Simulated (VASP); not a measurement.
# Rh (P6/mmm) in VASP: single point with LDA

Aim: the single point of Rh with LDA.

All numbers are computed with VASP 6.6.1; they aren't measurements. Logs are shortened: lines on timing, memory, paths and dates and some standing lists are left out, and cuts for length are marked.

### Step 1. The cell of the first run

Symmetry: P6/mmm, No. 191, hexagonal system. The conventional cell has a = 4.194 Å, b = 4.194 Å, c = 2.571 Å, α = 90.00°, β = 90.00°, γ = 120.00°. Within 3.4 Å of Rh (site symmetry 6/mmm) lie 14 Rh at 2.57 to 2.74 Å. Within 3.2 Å of Rh (site symmetry -6m2) lie 11 Rh at 2.42 to 2.74 Å.

This isn't the form of Rh at room conditions, which is fcc.

### Step 2. Single point, LDA (13.05 Å³/atom)

Input file INCAR:

```
ALGO = Normal ; EDIFF = 1E-6
ENCUT = 620 ; GGA_COMPAT = False
ISIF = 2 ; ISMEAR = -1
LASPH = True ; LCHARG = False
LREAL = False ; LWAVE = False
NBANDS = 32 ; NELM = 120
PREC = Accurate ; SIGMA = 0.1
```

Input file KPOINTS:

```
k-points
0
Gamma
  10 10 14
```

Input file POSCAR:

```
Rh
1.0
    4.1940192945      0.0000000000      0.0000000000
   -2.0970096473      3.6321272530      0.0000000000
    0.0000000000      0.0000000000      2.5707549089
Rh
3
Direct
    1.0000000000      1.0000000000      0.0000000000
    0.3333333333      0.6666666667      0.5000000000
    0.6666666667      0.3333333333      0.5000000000
```

Potentials or basis: VASP PAW LDA potentials, release 64 (Rh_sv_GW).

Run with:

```console
$ cat potpaw_LDA.64/Rh_sv_GW/POTCAR > POTCAR
$ mpirun -np 1 vasp_std > vasp.out
```

OUTCAR:

```text
EDIFF = 1E-6
   ENCUT = 620
   ISIF = 2
   ISMEAR = -1
   LASPH = True
   LREAL = False
   NELM = 120
   PREC = Accurate

 ion  position               nearest neighbor table
   1  0.000  0.000  0.000-
   2  0.333  0.667  0.500-   3 2.42   3 2.42   3 2.42
   3  0.667  0.333  0.500-   2 2.42   2 2.42   2 2.42

  LATTYP: Found a hexagonal cell.
 ALAT       =     4.1940192945
 C/A-ratio  =     0.6129573396

  Lattice vectors:

 A1 = (   4.1940192945,   0.0000000000,   0.0000000000)
 A2 = (  -2.0970096473,   3.6321272530,   0.0000000000)
 A3 = (   0.0000000000,   0.0000000000,   2.5707549089)

Analysis of symmetry for initial positions (statically):
=====================================================================
 Subroutine PRICEL returns:
 Original cell was already a primitive cell.

 Routine SETGRP: Setting up the symmetry group for a
 hexagonal supercell.

 Subroutine GETGRP returns: Found 24 space group operations
 (whereof 24 operations were pure point group operations)
 out of a pool of 24 trial point group operations.

The static configuration has the point symmetry D_6h.

Analysis of symmetry for dynamics (positions and initial velocities):
=====================================================================
 Subroutine PRICEL returns:
 Original cell was already a primitive cell.

 Routine SETGRP: Setting up the symmetry group for a
 hexagonal supercell.

 Subroutine GETGRP returns: Found 24 space group operations
 (whereof 24 operations were pure point group operations)
 out of a pool of 24 trial point group operations.

The dynamic configuration has the point symmetry D_6h.

 Subroutine INISYM returns: Found 24 space group operations
 (whereof 24 operations are pure point group operations),
 and found     1 'primitive' translations

----------------------------------------------------------------------------------------

                                     Primitive cell

  volume of cell :      39.1609

  direct lattice vectors                    reciprocal lattice vectors
     4.194019295  0.000000000  0.000000000     0.238434764  0.137660375  0.000000000
    -2.097009647  3.632127253  0.000000000     0.000000000  0.275320750  0.000000000
     0.000000000  0.000000000  2.570754909     0.000000000  0.000000000  0.388990797

  length of vectors
     4.194019295  4.194019295  2.570754909     0.275320750  0.275320750  0.388990797

  position of ions in fractional coordinates (direct lattice)
     0.000000000  0.000000000  0.000000000
     0.333333333  0.666666667  0.500000000
     0.666666667  0.333333333  0.500000000

  ion indices of the primitive-cell ions
   primitive index   ion index
                 1           1
                 2           2
                 3           3

----------------------------------------------------------------------------------------

 KPOINTS: k-points

Automatic generation of k-mesh.
 Grid dimensions read from file:
 generate k-points for:   10   10   14

 Generating k-lattice:

  Cartesian coordinates                     Fractional coordinates (reciprocal lattice)
     0.023843476  0.013766038  0.000000000     0.100000000  0.000000000  0.000000000
     0.000000000  0.027532075  0.000000000     0.000000000  0.100000000  0.000000000
     0.000000000  0.000000000  0.027785057     0.000000000  0.000000000  0.071428571

  Length of vectors
     0.027532075  0.027532075  0.027785057

  Shift w.r.t. Gamma in fractional coordinates (k-lattice)
     0.000000000  0.000000000  0.000000000

 Subroutine IBZKPT returns following result:
 ===========================================

 Found    112 irreducible k-points:

 Following reciprocal coordinates:
            Coordinates               Weight
  0.000000  0.000000  0.000000      1.000000
  0.100000  0.000000  0.000000      6.000000
  0.200000  0.000000  0.000000      6.000000
  0.300000  0.000000  0.000000      6.000000
  0.400000  0.000000  0.000000      6.000000
  0.500000  0.000000  0.000000      3.000000
[... 16 lines left out ...]
  0.300000  0.100000  0.071429     24.000000
  0.400000  0.100000  0.071429     24.000000
 [... further k-points ...]
   k-points           NKPTS =    112   k-points in BZ     NKDIM =    112   number of bands    NBANDS=     32
   number of dos      NEDOS =    301   number of ions     NIONS =      3
   total plane-waves  NPLWV =  31104
   dimension x,y,z NGX =    36 NGY =   36 NGZ =   24
   dimension x,y,z NGXF=    72 NGYF=   72 NGZF=   48
   ions per type =               3
   NGX,Y,Z   is equivalent  to a cutoff of  14.27, 14.27, 15.52 a.u.
   NGXF,Y,Z  is equivalent  to a cutoff of  28.54, 28.54, 31.04 a.u.
 SYSTEM =  unknown system
   PREC   = accura    normal or accurate (medium, high low for compatibility)
   ISTART =      0    job   : 0-new  1-cont  2-samecut
   ICHARG =      2    charge: 1-file 2-atom 10-const
   ISPIN  =      1    spin polarized calculation?
   LNONCOLLINEAR =      F non collinear calculations
   LSORBIT =      F    spin-orbit coupling
   LASPH  =      T    aspherical Exc in radial PAW
   ENCUT  =  620.0 eV  45.57 Ry    6.75 a.u.   8.51  8.51  5.22*2*pi/ulx,y,z
   NELM   =    120;   NELMIN=  2; NELMDL= -5     # of ELM steps
   EDIFF  = 0.1E-05   stopping-criterion for ELM
   LREAL  =      F    real-space projection
   EDIFFG = 0.1E-04   stopping-criterion for IOM
   NSW    =      0    number of steps for IOM
   IBRION =     -1    ionic relax: 0-MD 1-quasi-New 2-CG
   NFREE  =      0    steps in history (QN), initial steepest desc. (CG)
   ISIF   =      2    stress and relaxation
   ISYM   =      2    0-nonsym 1-usesym 2-fastsym
   POTIM  = 0.5000    time-step for ionic-motion
   TEBEG  =    0.0;   TEEND  =   0.0 temperature during run
   PSTRESS=    0.0 pullay stress
   NELECT =      51.0000    total number of electrons
   NUPDOWN=      -1.0000    fix difference up-down
   EMIN   =  10.00;   EMAX   =-10.00  energy-range for DOS
   EFERMI =   0.00;   METHOD = LEGACY
   ISMEAR =    -1;   SIGMA  =   0.10  broadening in eV -4-tet -1-fermi 0-gaus
   EFERMI_NEDOS =   21; number of points for ismear=-14 and -15
   IALGO  =     38    algorithm
   IMIX   =      4    mixing-type and parameters
     AMIX     =   0.40;   BMIX     =  1.00
     AMIX_MAG =   1.60;   BMIX_MAG =  1.00
  volume/ion in A,a.u.               =      13.05        88.09
  Fermi-wavevector in a.u.,A,eV,Ry     =   1.787780  3.378415 43.486380  3.196159
  Thomas-Fermi vector in A             =   2.851090
   LORBIT       =      0    0 simple, 1 ext, 2 COOP (PROOUT), +10 PAW based schemes
   GGA     = CA    functional components
   LHFCALC =     F    Hartree Fock is set to
   AEXX    =    0.0000 exact exchange contribution
   IVDW    =     0    specifies the selected vdW correction
   LEPSILON=     F    determine dielectric tensor
   LRPA    =     F    only Hartree local field effects (RPA)
 non-spin polarized calculation
  energy-cutoff  :      620.00
  volume of cell :       39.16
 maximum number of plane-waves:      1402
 NGX is ok and might be reduce to    36

 number of electron      51.0000006 magnetization

 Free energy of the ion-electron system (eV)
  ---------------------------------------------------
  ext. energy  EPLUGINS =         0.00000000
  ---------------------------------------------------
  free energy    TOTEN  =       -22.72385257 eV

  energy without entropy =      -22.55722171  energy(sigma->0) =      -22.64053714

 E-fermi :  11.5628     XC(G=0): -14.7407

 val. band max:       11.5561924103   @ k =   0.4000   0.2000   0.4286
 cond. band min:      11.5697082592   @ k =   0.4000   0.2000   0.1429
 fundamental gap:      0.0135158489
 Fermi energy:        11.5628115648

 k-point     1 :       0.0000    0.0000    0.0000
  band No.  band energies     occupation
      1     -67.0981      2.00000
      2     -66.8739      2.00000
      3     -66.8155      2.00000
      4     -35.5740      2.00000
      5     -35.5740      2.00000
      6     -35.1232      2.00000
[... 24 lines left out ...]
     31      20.5292      0.00000
     32      20.5303      0.00000

 k-point     2 :       0.1000    0.0000    0.0000
  band No.  band energies     occupation
      1     -67.0927      2.00000
      2     -66.8785      2.00000
      3     -66.8165      2.00000
      4     -35.5927      2.00000
      5     -35.5735      2.00000
      6     -35.0977      2.00000
[... 24 lines left out ...]
     31      21.0084      0.00000
     32      22.2082      0.00000

 k-point     3 :       0.2000    0.0000    0.0000
  band No.  band energies     occupation
      1     -67.0770      2.00000
      2     -66.8917      2.00000
      3     -66.8193      2.00000
      4     -35.6352      2.00000
      5     -35.5601      2.00000
      6     -35.0353      2.00000
[... 24 lines left out ...]
     31      21.0764      0.00000
     32      23.0082      0.00000

 k-point     4 :       0.3000    0.0000    0.0000
  band No.  band energies     occupation
      1     -67.0538      2.00000
      2     -66.9117      2.00000
      3     -66.8230      2.00000
      4     -35.6791      2.00000
      5     -35.5169      2.00000
      6     -34.9680      2.00000
[... 24 lines left out ...]
     31      21.2084      0.00000
     32      24.5102      0.00000

 k-point     5 :       0.4000    0.0000    0.0000
  band No.  band energies     occupation
      1     -67.0280      2.00000
      2     -66.9348      2.00000
      3     -66.8261      2.00000
      4     -35.7102      2.00000
      5     -35.4460      2.00000
      6     -35.0489      2.00000
[... 584 lines left out ...]
     31      21.6579      0.00000
     32      21.9738      0.00000

 k-point    22 :       0.2000    0.1000    0.0714
  band No.  band energies     occupation
      1     -67.0588      2.00000
      2     -66.9007      2.00000
      3     -66.8189      2.00000
      4     -35.6498      2.00000
      5     -35.5405      2.00000
      6     -34.9867      2.00000
[... 24 lines left out ...]
     31      21.7536      0.00000
     32      23.2190      0.00000

 k-point    23 :       0.3000    0.1000    0.0714
  band No.  band energies     occupation
      1     -67.0339      2.00000
      2     -66.9226      2.00000
      3     -66.8224      2.00000
      4     -35.6817      2.00000
      5     -35.4839      2.00000
      6     -35.0166      2.00000
[... 24 lines left out ...]
     31      21.8166      0.00000
     32      24.8952      0.00000

 k-point    24 :       0.4000    0.1000    0.0714
  band No.  band energies     occupation
      1     -67.0112      2.00000
      2     -66.9433      2.00000
      3     -66.8246      2.00000
      4     -35.7000      2.00000
      5     -35.4141      2.00000
      6     -35.1195      2.00000
[... 24 lines left out ...]
     31      21.8724      0.00000
     32      26.3740      0.00000

 [... further k-points ...]
[... 5 lines left out ...]
  --------------------------------------------------------------------------------------
  -------------------------------------------------------------------------------------
  Total        3.5360672      3.5360672      3.0845941     -0.0000000     -0.0000000      0.0000000
  in kB      144.6701516    144.6701516    126.1991584     -0.0000000     -0.0000000      0.0000000
  external PRESSURE =     138.5131539 kB  Pullay stress =       0.0000000 kB

 VOLUME and BASIS-vectors are now :
 -----------------------------------------------------------------------------
  energy-cutoff  :      620.00
  volume of cell :       39.16
      direct lattice vectors                 reciprocal lattice vectors
     4.194019295  0.000000000  0.000000000     0.238434764  0.137660375  0.000000000
    -2.097009647  3.632127253  0.000000000     0.000000000  0.275320750  0.000000000
     0.000000000  0.000000000  2.570754909     0.000000000  0.000000000  0.388990797

 POSITION                                       TOTAL-FORCE (eV/Angst)
 -----------------------------------------------------------------------------------
      0.00000      0.00000      0.00000         0.000000      0.000000      0.000000
     -0.00000      2.42142      1.28538        -0.000000     -0.000000     -0.000000
      2.09701      1.21071      1.28538         0.000000      0.000000      0.000000
 -----------------------------------------------------------------------------------
    total drift:                                0.000000      0.000000     -0.000000

  FREE ENERGIE OF THE ION-ELECTRON SYSTEM (eV)
  ---------------------------------------------------
  free  energy   TOTEN  =       -22.7238525706 eV

  energy  without entropy=      -22.5572217060  energy(sigma->0) =      -22.64053714
```

It took 3.4 min on 1 thread of Intel Xeon Platinum 8488C (Sapphire Rapids), shared host; peak memory 0.28 GiB.

Results:

```
Free energy            : -22.7239 eV
Pressure               : 13.9 GPa
Band gap on the k mesh : zero (an odd number of electrons rules out a gap without spin polarisation)
```

Caveat: the cell stands under pressure.
